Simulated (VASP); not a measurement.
# Pd (P6/mmm) in VASP: notebook

Pd is run at these levels: RPBE; tasks: single point, relaxation of cell and atoms.

Everything below comes from runs of VASP 6.6.1. Logs are shortened: lines on timing, memory, paths and dates and some standing lists are left out, and cuts for length are marked.

## (1) The cell of the first run

The structure is hexagonal, space group P6/mmm (No. 191). Conventional cell: a = 4.667 Å, b = 4.667 Å, c = 2.777 Å, α = 90.00°, β = 90.00°, γ = 120.00°. Within 3.7 Å of Pd (site symmetry 6/mmm) lie 14 Pd at 2.78 to 3.03 Å. Within 3.6 Å of Pd (site symmetry -6m2) lie 11 Pd at 2.69 to 3.03 Å.

This isn't the form of Pd at room conditions, which is fcc.

## (2) Single point, RPBE (17.46 Å³/atom)

INCAR reads:

```
SYSTEM = Pd
ALGO = Normal
EDIFF = 1E-7
ENCUT = 520
GGA = RP
ISIF = 2
ISMEAR = -1
LASPH = .TRUE.
LCHARG = .FALSE.
LREAL = .FALSE.
LWAVE = .FALSE.
NBANDS = 22
NELM = 100
PREC = Accurate
SIGMA = 0.1
```

KPOINTS reads:

```
k-points
0
G
  9 9 13
  0 0 0
```

POSCAR reads:

```
Pd
1.0
    4.6665844253      0.0000000000      0.0000000000
   -2.3332922127      4.0413806612      0.0000000000
    0.0000000000      0.0000000000      2.7771775754
Pd
3
Direct
    0.0000000000      0.0000000000      1.0000000000
    0.3333333333      0.6666666667      0.5000000000
    0.6666666667      0.3333333333      0.5000000000
```

Potentials or basis: VASP PAW PBE potentials, release 64 (Pd).

Launch:

```sh
> cat potpaw_PBE.64/Pd/POTCAR > POTCAR
> mpirun -np 1 vasp_std > vasp.out
```

OUTCAR:

```text
SYSTEM = Pd
   EDIFF = 1E-7
   ENCUT = 520
   GGA = RP
   ISIF = 2
   ISMEAR = -1
   LASPH = .TRUE.
   LREAL = .FALSE.
   NELM = 100
   PREC = Accurate

 ion  position               nearest neighbor table
   1  0.000  0.000  0.000-   2 3.03   3 3.03   2 3.03   3 3.03   3 3.03   3 3.03   2 3.03   2 3.03
                             3 3.03   3 3.03   2 3.03   2 3.03
   2  0.333  0.667  0.500-   3 2.69   3 2.69   3 2.69   1 3.03   1 3.03   1 3.03   1 3.03   1 3.03
                             1 3.03
   3  0.667  0.333  0.500-   2 2.69   2 2.69   2 2.69   1 3.03   1 3.03   1 3.03   1 3.03   1 3.03
                             1 3.03

  LATTYP: Found a hexagonal cell.
 ALAT       =     4.6665844253
 C/A-ratio  =     0.5951199683

  Lattice vectors:

 A1 = (   4.6665844253,   0.0000000000,   0.0000000000)
 A2 = (  -2.3332922127,   4.0413806612,   0.0000000000)
 A3 = (   0.0000000000,   0.0000000000,   2.7771775754)

Analysis of symmetry for initial positions (statically):
=====================================================================
 Subroutine PRICEL returns:
 Original cell was already a primitive cell.

 Routine SETGRP: Setting up the symmetry group for a
 hexagonal supercell.

 Subroutine GETGRP returns: Found 24 space group operations
 (whereof 24 operations were pure point group operations)
 out of a pool of 24 trial point group operations.

The static configuration has the point symmetry D_6h.

Analysis of symmetry for dynamics (positions and initial velocities):
=====================================================================
 Subroutine PRICEL returns:
 Original cell was already a primitive cell.

 Routine SETGRP: Setting up the symmetry group for a
 hexagonal supercell.

 Subroutine GETGRP returns: Found 24 space group operations
 (whereof 24 operations were pure point group operations)
 out of a pool of 24 trial point group operations.

The dynamic configuration has the point symmetry D_6h.

 Subroutine INISYM returns: Found 24 space group operations
 (whereof 24 operations are pure point group operations),
 and found     1 'primitive' translations

----------------------------------------------------------------------------------------

                                     Primitive cell

  volume of cell :      52.3760

  direct lattice vectors                    reciprocal lattice vectors
     4.666584425  0.000000000  0.000000000     0.214289491  0.123720095  0.000000000
    -2.333292213  4.041380661  0.000000000     0.000000000  0.247440190  0.000000000
     0.000000000  0.000000000  2.777177575     0.000000000  0.000000000  0.360077803

  length of vectors
     4.666584425  4.666584425  2.777177575     0.247440190  0.247440190  0.360077803

  position of ions in fractional coordinates (direct lattice)
     0.000000000  0.000000000  0.000000000
     0.333333333  0.666666667  0.500000000
     0.666666667  0.333333333  0.500000000

  ion indices of the primitive-cell ions
   primitive index   ion index
                 1           1
                 2           2
                 3           3

----------------------------------------------------------------------------------------

 KPOINTS: k-points

Automatic generation of k-mesh.
 Grid dimensions read from file:
 generate k-points for:    9    9   13

 Generating k-lattice:

  Cartesian coordinates                     Fractional coordinates (reciprocal lattice)
     0.023809943  0.013746677  0.000000000     0.111111111 -0.000000000  0.000000000
     0.000000000  0.027493354  0.000000000     0.000000000  0.111111111  0.000000000
     0.000000000  0.000000000  0.027698293     0.000000000  0.000000000  0.076923077

  Length of vectors
     0.027493354  0.027493354  0.027698293

  Shift w.r.t. Gamma in fractional coordinates (k-lattice)
     0.000000000  0.000000000  0.000000000

 Subroutine IBZKPT returns following result:
 ===========================================

 Found     84 irreducible k-points:

 Following reciprocal coordinates:
            Coordinates               Weight
  0.000000  0.000000  0.000000      1.000000
  0.111111 -0.000000  0.000000      6.000000
  0.222222 -0.000000  0.000000      6.000000
  0.333333  0.000000  0.000000      6.000000
  0.444444 -0.000000  0.000000      6.000000
  0.111111  0.111111  0.000000      6.000000
[... 16 lines left out ...]
  0.333333  0.222222  0.076923     24.000000
  0.333333  0.333333  0.076923      4.000000
 [... further k-points ...]
   k-points           NKPTS =     84   k-points in BZ     NKDIM =     84   number of bands    NBANDS=     22
   number of dos      NEDOS =    301   number of ions     NIONS =      3
   total plane-waves  NPLWV =  31104
   dimension x,y,z NGX =    36 NGY =   36 NGZ =   24
   dimension x,y,z NGXF=    72 NGYF=   72 NGZF=   48
   ions per type =               3
   NGX,Y,Z   is equivalent  to a cutoff of  12.82, 12.82, 14.37 a.u.
   NGXF,Y,Z  is equivalent  to a cutoff of  25.65, 25.65, 28.73 a.u.
 SYSTEM =  Pd
   PREC   = accura    normal or accurate (medium, high low for compatibility)
   ISTART =      0    job   : 0-new  1-cont  2-samecut
   ICHARG =      2    charge: 1-file 2-atom 10-const
   ISPIN  =      1    spin polarized calculation?
   LNONCOLLINEAR =      F non collinear calculations
   LSORBIT =      F    spin-orbit coupling
   LASPH  =      T    aspherical Exc in radial PAW
   ENCUT  =  520.0 eV  38.22 Ry    6.18 a.u.   8.68  8.68  5.16*2*pi/ulx,y,z
   NELM   =    100;   NELMIN=  2; NELMDL= -5     # of ELM steps
   EDIFF  = 0.1E-06   stopping-criterion for ELM
   LREAL  =      F    real-space projection
   EDIFFG = 0.1E-05   stopping-criterion for IOM
   NSW    =      0    number of steps for IOM
   IBRION =     -1    ionic relax: 0-MD 1-quasi-New 2-CG
   NFREE  =      0    steps in history (QN), initial steepest desc. (CG)
   ISIF   =      2    stress and relaxation
   ISYM   =      2    0-nonsym 1-usesym 2-fastsym
   POTIM  = 0.5000    time-step for ionic-motion
   TEBEG  =    0.0;   TEEND  =   0.0 temperature during run
   PSTRESS=    0.0 pullay stress
   NELECT =      30.0000    total number of electrons
   NUPDOWN=      -1.0000    fix difference up-down
   EMIN   =  10.00;   EMAX   =-10.00  energy-range for DOS
   EFERMI =   0.00;   METHOD = LEGACY
   ISMEAR =    -1;   SIGMA  =   0.10  broadening in eV -4-tet -1-fermi 0-gaus
   EFERMI_NEDOS =   21; number of points for ismear=-14 and -15
   IALGO  =     38    algorithm
   IMIX   =      4    mixing-type and parameters
     AMIX     =   0.40;   BMIX     =  1.00
     AMIX_MAG =   1.60;   BMIX_MAG =  1.00
  volume/ion in A,a.u.               =      17.46       117.82
  Fermi-wavevector in a.u.,A,eV,Ry     =   1.359579  2.569232 25.149753  1.848455
  Thomas-Fermi vector in A             =   2.486315
   LORBIT       =      0    0 simple, 1 ext, 2 COOP (PROOUT), +10 PAW based schemes
   GGA     = RP    functional components
   LHFCALC =     F    Hartree Fock is set to
   AEXX    =    0.0000 exact exchange contribution
   IVDW    =     0    specifies the selected vdW correction
   LEPSILON=     F    determine dielectric tensor
   LRPA    =     F    only Hartree local field effects (RPA)
 non-spin polarized calculation
  energy-cutoff  :      520.00
  volume of cell :       52.38
 maximum number of plane-waves:      1434
 NGX is ok and might be reduce to    36

 number of electron      29.9999996 magnetization

 Free energy of the ion-electron system (eV)
  ---------------------------------------------------
  ext. energy  EPLUGINS =         0.00000000
  ---------------------------------------------------
  free energy    TOTEN  =       -13.57354075 eV

  energy without entropy =      -13.37030701  energy(sigma->0) =      -13.47192388

 E-fermi :   7.3582     XC(G=0): -12.0215

 val. band max:        7.3568054356   @ k =   0.3333   0.3333   0.4615
 cond. band min:       7.3588729810   @ k =   0.2222   0.2222   0.3846
 fundamental gap:      0.0020675454
 Fermi energy:         7.3582005502

 k-point     1 :       0.0000    0.0000    0.0000
  band No.  band energies     occupation
      1       1.4527      2.00000
      2       3.3057      2.00000
      3       4.4924      2.00000
      4       4.8145      2.00000
      5       4.8254      2.00000
      6       4.8254      2.00000
[... 14 lines left out ...]
     21      14.5701      0.00000
     22      14.8644      0.00000

 k-point     2 :       0.1111   -0.0000    0.0000
  band No.  band energies     occupation
      1       1.5874      2.00000
      2       3.3434      2.00000
      3       4.3405      2.00000
      4       4.4780      2.00000
      5       4.5550      2.00000
      6       4.7927      2.00000
[... 14 lines left out ...]
     21      15.7080      0.00000
     22      16.4755      0.00000

 k-point     3 :       0.2222   -0.0000    0.0000
  band No.  band energies     occupation
      1       1.9749      2.00000
      2       3.4307      2.00000
      3       3.9122      2.00000
      4       4.3134      2.00000
      5       4.3872      2.00000
      6       4.7119      2.00000
[... 14 lines left out ...]
     21      17.3282      0.00000
     22      18.6477      0.00000

 k-point     4 :       0.3333    0.0000    0.0000
  band No.  band energies     occupation
      1       2.5534      2.00000
      2       3.3763      2.00000
      3       3.7571      2.00000
      4       4.1382      2.00000
      5       4.3294      2.00000
      6       4.5636      2.00000
[... 14 lines left out ...]
     21      18.9896      0.00000
     22      20.6652      0.00000

 k-point     5 :       0.4444   -0.0000    0.0000
  band No.  band energies     occupation
      1       3.1000      2.00000
      2       3.3066      2.00000
      3       3.7060      2.00000
      4       4.0924      2.00000
      5       4.3328      2.00000
      6       4.3388      2.00000
[... 417 lines left out ...]
 k-point    22 :       0.2222    0.2222    0.0769
  band No.  band energies     occupation
      1       2.9071      2.00000
      2       3.4566      2.00000
      3       3.7551      2.00000
      4       3.9815      2.00000
      5       4.3869      2.00000
      6       4.7332      2.00000
[... 14 lines left out ...]
     21      21.3428      0.00000
     22      21.4156      0.00000

 k-point    23 :       0.3333    0.2222    0.0769
  band No.  band energies     occupation
      1       3.1318      2.00000
      2       3.4937      2.00000
      3       3.6403      2.00000
      4       4.1628      2.00000
      5       4.3027      2.00000
      6       4.6341      2.00000
[... 14 lines left out ...]
     21      20.1568      0.00000
     22      22.8016      0.00000

 k-point    24 :       0.3333    0.3333    0.0769
  band No.  band energies     occupation
      1       3.1023      2.00000
      2       3.5802      2.00000
      3       3.5802      2.00000
      4       4.2540      2.00000
      5       4.2540      2.00000
      6       4.6113      2.00000
[... 14 lines left out ...]
     21      18.1598      0.00000
     22      23.4843      0.00000

 [... further k-points ...]
[... 5 lines left out ...]
  --------------------------------------------------------------------------------------
  -------------------------------------------------------------------------------------
  Total       -2.8428169     -2.8428169     -2.7905402      0.0000000      0.0000000     -0.0000000
  in kB      -86.9614837    -86.9614837    -85.3623446      0.0000000      0.0000000     -0.0000000
  external PRESSURE =     -86.4284373 kB  Pullay stress =       0.0000000 kB

 VOLUME and BASIS-vectors are now :
 -----------------------------------------------------------------------------
  energy-cutoff  :      520.00
  volume of cell :       52.38
      direct lattice vectors                 reciprocal lattice vectors
     4.666584425  0.000000000  0.000000000     0.214289491  0.123720095  0.000000000
    -2.333292213  4.041380661  0.000000000     0.000000000  0.247440190  0.000000000
     0.000000000  0.000000000  2.777177575     0.000000000  0.000000000  0.360077803

 POSITION                                       TOTAL-FORCE (eV/Angst)
 -----------------------------------------------------------------------------------
      0.00000      0.00000      0.00000         0.000000     -0.000000      0.000000
     -0.00000      2.69425      1.38859        -0.000000      0.000000     -0.000000
      2.33329      1.34713      1.38859         0.000000     -0.000000      0.000000
 -----------------------------------------------------------------------------------
    total drift:                                0.000000      0.000000     -0.000000

  FREE ENERGIE OF THE ION-ELECTRON SYSTEM (eV)
  ---------------------------------------------------
  free  energy   TOTEN  =       -13.5735407485 eV

  energy  without entropy=      -13.3703070100  energy(sigma->0) =      -13.47192388
```

Run time: 35 s. Hardware: 1 thread of Intel Xeon 6975P-C (Granite Rapids), shared host; peak memory 0.22 GiB.

What came out:

```yaml
Free_energy: -13.5735 eV
Pressure: -8.6 GPa
Band_gap_on_the_k_mesh: zero (bands 15 and 16 overlap by 0.68 eV)
```

Stress tensor (GPa, compression positive):
```
-8.70  0.00  0.00
 0.00 -8.70  0.00
 0.00  0.00 -8.54
```

Levels at points of the mesh, in eV from the Fermi level:
```csv
k point,band 13,band 14,band 15,band 16,band 17,band 18
"(0.00, 0.00, 0.00)",-1.15,-1.15,0.05,0.05,6.79,6.79
```

Caveat: the cell stands under tension; the PAW data sets were made with another functional, which shifts forces and pressure a little.

[end of part 1 of 2]
